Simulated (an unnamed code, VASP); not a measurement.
**MoW3: VASP beside the unnamed code**

```xyz
8
Lattice="5.0746 0.0000 0.0000 0.0000 5.0746 0.0000 0.0000 0.0000 5.0746" Properties=species:S:1:pos:R:3 pbc="T T T"
Mo    2.5373    2.5373    2.5373
Mo    0.0000    0.0000    0.0000
W     2.5373    1.2686    0.0000
W     2.5373    3.8059    0.0000
W     1.2686    0.0000    2.5373
W     3.8059    0.0000    2.5373
W     0.0000    2.5373    1.2686
W     0.0000    2.5373    3.8059
```

Change from the starting cell: species swapped into the Zr3Hg type (Pm-3n, No. 223).

Alike in both runs: task relaxation of cell and atoms; functional PBE; k mesh 6 × 6 × 6; occupations gaussian, width 0.1 eV; no spin polarisation.

|  | VASP | unnamed code |
| --- | --- | --- |
| version | VASP 6.6.1 | unnamed code |
| potentials or method | VASP PAW PBE potentials, release 64 (Mo_sv, W_sv) | scalar-relativistic, plane waves, PAW |
| plane-wave cutoff (eV) | 500 | 420 |
| valence electrons in the cell | 112 | 112 |

VASP gave:

```
gap on the k mesh at the Fermi level, each at its own relaxed structure (eV)  : none
relaxed volume (Å³/atom)                                                      : 16.33
relaxed length of the cell vector where the two differ most in proportion (Å) : 5.075
```

Question: Which values does the unnamed code return?

Answer: gap on the k mesh at the Fermi level, each at its own relaxed structure (eV): none; relaxed volume (Å³/atom): 16.30; relaxed length of the cell vector where the two differ most in proportion (Å): 5.071.

A gap of «none» marks a metal or a gap that the smearing closes.

Neither program's run includes spin-orbit coupling. Noted on VASP's run: the relaxation stopped at its first step, so nothing moved.

Run times:

- unnamed code: 50 s of wall time on 1 thread of an Arm Neoverse V1, started by `dft run input.yaml --threads 1 --pin off --max-ram 2560MiB --backend cpu --events-out ev --progress --plain --runs-dir out`.

Each time is that of a single run on a shared host, so it is rough. The unnamed code's time covers its whole relaxation, of 4 steps. The unnamed code was a development build.
